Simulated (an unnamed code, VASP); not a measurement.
**One calculation of CuI, two programs**

```xyz
2
Lattice="0.0000 3.0315 3.0315 3.0315 0.0000 3.0315 3.0315 3.0315 0.0000" Properties=species:S:1:pos:R:3 pbc="T T T"
Cu    1.5157    1.5157    1.5157
I     0.0000    0.0000    0.0000
```

Alike in both runs: task single point; functional LDA; k mesh 7 × 7 × 7; no spin polarisation.

|  | VASP | unnamed code |
| --- | --- | --- |
| version | VASP 6.6.1 | unnamed code |
| potentials or method | VASP PAW LDA potentials, release 64 (Cu, I), cutoff 600 eV | plane waves, PAW |
| occupations | gaussian, width 0.01 eV | fixed |
| valence electrons in the cell | 18 | 36 |

The unnamed code gave:

```
gap on the k mesh at the Fermi level (eV) : 0.94
```

Problem. Estimate VASP's values.

Solution. gap on the k mesh at the Fermi level (eV): 1.00.

LDA's correlation is that of Perdew and Zunger in VASP and of Perdew and Wang (1992) in the unnamed code. VASP's potentials hold 18 valence electrons a cell and the unnamed code's 36, so a difference there can come from the potentials and not from the codes. The unnamed code's warnings: settled levels scf threshold loose.

Neither program's run includes spin-orbit coupling.
